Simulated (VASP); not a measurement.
Crystal: CsH.

```
Cs H
1.0
     0.00000    3.42527    3.42527
     3.42527    0.00000    3.42527
     3.42527    3.42527    0.00000
Cs H
1 1
Cartesian
  0.0000 0.0000 0.0000
  1.7126 1.7126 1.7126
```

This cell differs from its parent crystal: strain -2.0%.

Base run:

```yaml
Program: VASP 6.6.1
Functional: HSE06
Potentials_or_basis: VASP PAW PBE potentials, release 64 (Cs_sv, H)
Cutoff: 520 eV
k_mesh: 4 × 4 × 4
Occupations: gaussian, width 0.01 eV
Spin: no spin polarisation
```

Its results: band gap on the k mesh 3.75 eV (least direct gap 3.80 eV); pressure 0.4 GPa.

Task: The run is repeated on the same cell with these changes: functional from HSE06 to r2SCAN; k mesh from 4 × 4 × 4 to 6 × 6 × 6. What comes out?

Result: Band gap on the k mesh 3.10 eV (least direct gap 3.14 eV); pressure 0.5 GPa.

Several settings changed at once.

Caveats: the structure was generated, so it needn't be the stable form of CsH; the PAW data sets were made with another functional, which shifts forces and pressure a little; spin-orbit coupling is left out, which moves the levels of the heavy elements.

A k mesh can miss the band edges.

Wall times with 2 atoms in the input: r2SCAN single point, 24 s; HSE06 single point, 2.1 min. They ran on one MPI rank of Intel Xeon 6975P-C (Granite Rapids). Launch command: `mpirun -np 1 vasp_std > vasp.out`. This isn't a like-for-like benchmark. The hosts were shared with other jobs.
